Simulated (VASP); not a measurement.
# Hf2N (P4_2/mnm) in VASP: notebook, part 2 of 2

VASP 6.6.1.

## Step 5: Single point, PBEsol (14.48 Å³/atom)

This run uses another cell than the first one, of 14.48 Å³/atom.

INCAR

```
  ALGO = Normal
  EDIFF = 1E-6
  ENCUT = 520
  GGA = PS
  ISIF = 2
  ISMEAR = 0
  LASPH = T
  LCHARG = F
  LREAL = F
  LWAVE = F
  NBANDS = 34
  NELM = 80
  PREC = Accurate
  SIGMA = 0.15
```

KPOINTS

```
k-points
0
Gamma
  8 8 14
```

POSCAR

```
Hf2N
1.0
    5.3652393017      0.0000000000      0.0000000000
    0.0000000000      5.3652393017      0.0000000000
    0.0000000000      0.0000000000      3.0179471072
Hf N
4 2
Direct
    0.2954631013      0.2954631013      0.0000000000
    0.7045368987      0.7045368987      0.0000000000
    0.7954631013      0.2045368987      0.5000000000
    0.2045368987      0.7954631013      0.5000000000
    0.0000000000      0.0000000000      0.0000000000
    0.5000000000      0.5000000000      0.5000000000
```

Potentials or basis: VASP PAW PBE potentials, release 64 (Hf_pv, N).

Run with:

```
$ cat potpaw_PBE.64/Hf_pv/POTCAR potpaw_PBE.64/N/POTCAR > POTCAR
$ mpirun -np 1 vasp_std > vasp.out
```

OUTCAR:

```text
EDIFF = 1E-6
   ENCUT = 520
   GGA = PS
   ISIF = 2
   ISMEAR = 0
   LASPH = T
   LREAL = F
   NELM = 80
   PREC = Accurate

 ion  position               nearest neighbor table
   1  0.295  0.295  0.000-   6 2.16   6 2.16   5 2.24   2 3.10   4 3.12   3 3.12   4 3.12   3 3.12
                             4 3.12   4 3.12   3 3.12   3 3.12   2 3.86   2 3.86
   2  0.705  0.705  0.000-   6 2.16   6 2.16   5 2.24   1 3.10   4 3.12   3 3.12   4 3.12   3 3.12
                             3 3.12   3 3.12   4 3.12   4 3.12   1 3.86   1 3.86
   3  0.795  0.205  0.500-   5 2.16   5 2.16   6 2.24   4 3.10   1 3.12   1 3.12   2 3.12   2 3.12
[... 1103 lines left out ...]
  -------------------------------------------------------------------------------------
  Total        0.1669245      0.1669245     15.4557762      0.0000000      0.0000000      0.0000000
  in kB        3.0785122      3.0785122    285.0437904      0.0000000      0.0000000      0.0000000
  external PRESSURE =      97.0669382 kB  Pullay stress =       0.0000000 kB

 VOLUME and BASIS-vectors are now :
 -----------------------------------------------------------------------------
  energy-cutoff  :      520.00
  volume of cell :       86.87
      direct lattice vectors                 reciprocal lattice vectors
     5.365239302  0.000000000  0.000000000     0.186384976  0.000000000  0.000000000
     0.000000000  5.365239302  0.000000000     0.000000000  0.186384976  0.000000000
     0.000000000  0.000000000  3.017947107     0.000000000  0.000000000  0.331351069

 POSITION                                       TOTAL-FORCE (eV/Angst)
 -----------------------------------------------------------------------------------
      1.58523      1.58523      0.00000        -0.062683     -0.062683      0.000000
      3.78001      3.78001      0.00000         0.062683      0.062683      0.000000
      4.26785      1.09739      1.50897        -0.062683      0.062683      0.000000
      1.09739      4.26785      1.50897         0.062683     -0.062683      0.000000
      0.00000      0.00000      0.00000         0.000000      0.000000      0.000000
      2.68262      2.68262      1.50897         0.000000      0.000000      0.000000
 -----------------------------------------------------------------------------------
    total drift:                               -0.000000      0.000000     -0.000000

  FREE ENERGIE OF THE ION-ELECTRON SYSTEM (eV)
  ---------------------------------------------------
  free  energy   TOTEN  =       -67.0274671052 eV

  energy  without entropy=      -67.0012594078  energy(sigma->0) =      -67.01436326
```

OSZICAR:

```text
N       E                     dE             d eps       ncg     rms          rms(c)
DAV:   1     0.224120605427E+03    0.22412E+03   -0.27581E+04  8168   0.145E+03
DAV:   2    -0.590525532715E+02   -0.28317E+03   -0.27098E+03 10024   0.362E+02
DAV:   3    -0.734517282513E+02   -0.14399E+02   -0.14005E+02 10434   0.600E+01
DAV:   4    -0.736849134474E+02   -0.23319E+00   -0.23222E+00 10110   0.804E+00
DAV:   5    -0.736894921383E+02   -0.45787E-02   -0.45722E-02 10332   0.937E-01    0.112E+02
DAV:   6    -0.673818543836E+02    0.63076E+01   -0.32590E+01  9688   0.237E+01    0.786E+01
DAV:   7    -0.672035140335E+02    0.17834E+00   -0.45960E+00  9570   0.101E+01    0.162E+01
DAV:   8    -0.670356130753E+02    0.16790E+00   -0.67155E-01 10304   0.357E+00    0.272E+00
DAV:   9    -0.670306979293E+02    0.49151E-02   -0.11830E-01  9400   0.159E+00    0.220E+00
DAV:  10    -0.670275643384E+02    0.31336E-02   -0.22425E-02  9930   0.662E-01    0.758E-01
DAV:  11    -0.670275972683E+02   -0.32930E-04   -0.28487E-03  9958   0.255E-01    0.631E-01
DAV:  12    -0.670274629014E+02    0.13437E-03   -0.42210E-04  9736   0.909E-02    0.176E-01
DAV:  13    -0.670274671640E+02   -0.42626E-05   -0.51315E-05  9870   0.315E-02    0.139E-02
DAV:  14    -0.670274671052E+02    0.58804E-07   -0.98808E-07  6022   0.575E-03
   1 F= -.67027467E+02 E0= -.67014363E+02  d E =-.262077E-01
```

Run time: 1.9 min. Hardware: 1 thread of Intel Xeon 6975P-C (Granite Rapids), shared host; peak memory 0.39 GiB.

What came out:

```yaml
Free_energy: -67.0275 eV
Pressure: 9.7 GPa
Largest_force: 0.089 eV/Å
Band_gap_on_the_k_mesh: zero (bands 25 and 26 overlap by 2.58 eV)
```

Forces in eV/Å, atoms in the order of the input:
```
Hf  -0.063 -0.063  0.000
Hf   0.063  0.063  0.000
Hf  -0.063  0.063  0.000
Hf   0.063 -0.063  0.000
N    0.000  0.000  0.000
N    0.000  0.000  0.000
```

Levels at points of the mesh, in eV from the Fermi level:
```tsv
k point	band 23	band 24	band 25	band 26	band 27	band 28
(0.00, 0.00, 0.00)	-0.18	0.36	0.99	0.99	1.14	1.98
(0.50, 0.00, 0.00)	-1.22	-1.22	1.45	1.45	1.60	1.60
(0.50, 0.50, 0.00)	-1.65	-1.65	1.13	1.13	1.38	1.38
(0.00, 0.00, 0.50)	-1.21	-1.21	-1.12	-1.12	1.96	1.96
(0.50, 0.00, 0.50)	-0.99	-0.99	-0.82	-0.82	1.73	1.73
(0.50, 0.50, 0.50)	-1.15	-1.15	-0.18	-0.18	1.29	1.29
```

Caveat: the stress differs along the axes, from 0 to 29 GPa; the PAW data sets were made with another functional, which shifts forces and pressure a little; spin-orbit coupling is left out, which moves the levels of the heavy elements.

## Step 6: Single point, PBEsol (16.89 Å³/atom)

This run uses another cell than the first one, of 16.89 Å³/atom.

INCAR

```
SYSTEM = Hf2N
PREC = Accurate
ENCUT = 520
EDIFF = 1E-6
ISMEAR = 0
SIGMA = 0.15
LREAL = .False.
LASPH = .True.
NELM = 100
ALGO = Normal
ISIF = 2
LWAVE = .False.
LCHARG = .False.
GGA = PS
NBANDS = 34
```

KPOINTS

```
regular mesh
0
Gamma
  8 8 14
  0 0 0
```

Edit POSCAR of step 5 so:

```diff
@@ -2,5 +2,5 @@
 1.0
-    5.3652393017      0.0000000000      0.0000000000
-    0.0000000000      5.3652393017      0.0000000000
-    0.0000000000      0.0000000000      3.0179471072
+    5.3542298214      0.0000000000      0.0000000000
+    0.0000000000      5.3542298214      0.0000000000
+    0.0000000000      0.0000000000      3.5353979511
 Hf N
```

Potentials or basis: VASP PAW PBE potentials, release 64 (Hf_pv, N).

Run with:

```
$ cat potpaw_PBE.64/Hf_pv/POTCAR potpaw_PBE.64/N/POTCAR > POTCAR
$ mpirun -np 1 vasp_std > vasp.out
```

Wall time 3.3 min (1 thread of Intel Xeon 6975P-C (Granite Rapids), shared host); peak memory 0.43 GiB.

It converged, with:

```yaml
Free_energy: -66.4321 eV
Pressure: -19.1 GPa
Largest_force: 0.193 eV/Å
Band_gap_on_the_k_mesh: zero (bands 25 and 26 overlap by 2.17 eV)
```

Forces on the atoms (eV/Å):
```
Hf  -0.136 -0.136  0.000
Hf   0.136  0.136  0.000
Hf  -0.136  0.136  0.000
Hf   0.136 -0.136  0.000
N    0.000  0.000  0.000
N    0.000  0.000  0.000
```

Stress tensor (GPa, compression positive):
```
-13.34   0.00   0.00
  0.00 -13.34   0.00
  0.00   0.00 -30.69
```

Levels at points of the mesh, in eV from the Fermi level:
| k point | band 23 | band 24 | band 25 | band 26 | band 27 | band 28 |
| --- | --- | --- | --- | --- | --- | --- |
| (0.00, 0.00, 0.00) | -0.14 | 0.31 | 1.11 | 1.11 | 1.15 | 1.16 |
| (0.50, 0.00, 0.00) | -0.90 | -0.90 | 1.07 | 1.07 | 1.18 | 1.18 |
| (0.50, 0.50, 0.00) | -1.28 | -1.28 | 0.85 | 0.85 | 1.23 | 1.23 |
| (0.00, 0.00, 0.50) | -1.17 | -1.17 | -1.06 | -1.06 | 2.17 | 2.17 |
| (0.50, 0.00, 0.50) | -1.28 | -1.28 | -0.91 | -0.91 | 1.64 | 1.64 |
| (0.50, 0.50, 0.50) | -0.85 | -0.85 | -0.49 | -0.49 | 1.23 | 1.23 |

Caveat: the stress differs along the axes, from -31 to -13 GPa; the PAW data sets were made with another functional, which shifts forces and pressure a little; spin-orbit coupling is left out, which moves the levels of the heavy elements.

## Step 7: The runs side by side

```tsv
cell	gap on the mesh (eV)	pressure (GPa)	largest force (eV/Å)
a = 5.059, b = 5.059, c = 3.253 Å, 6 atoms	none	19.5	0.10
a = 5.150, b = 5.150, c = 3.139 Å, 6 atoms	none	19.6	0.18
a = 5.365, b = 5.365, c = 3.018 Å, 6 atoms	none	9.7	0.09
a = 5.354, b = 5.354, c = 3.535 Å, 6 atoms	none	-19.1	0.19
```

Alike in all rows: task single point; level PBEsol; potentials or basis VASP PAW PBE potentials, release 64 (Hf_pv, N); no spin polarisation; k mesh 8 × 8 × 14; cutoff (eV) 520; smearing gaussian 0.15 eV.

Caveats: the PAW data sets were made with another functional, which shifts forces and pressure a little; spin-orbit coupling is left out, which moves the levels of the heavy elements; the stress differs along the axes, from 8 to 25 GPa (at least some runs); the cell stands under pressure (at least some runs); the stress differs along the axes, from 0 to 29 GPa (at least some runs); the stress differs along the axes, from -31 to -13 GPa (at least some runs).

Absolute energies hang on the potentials; compare differences alone.
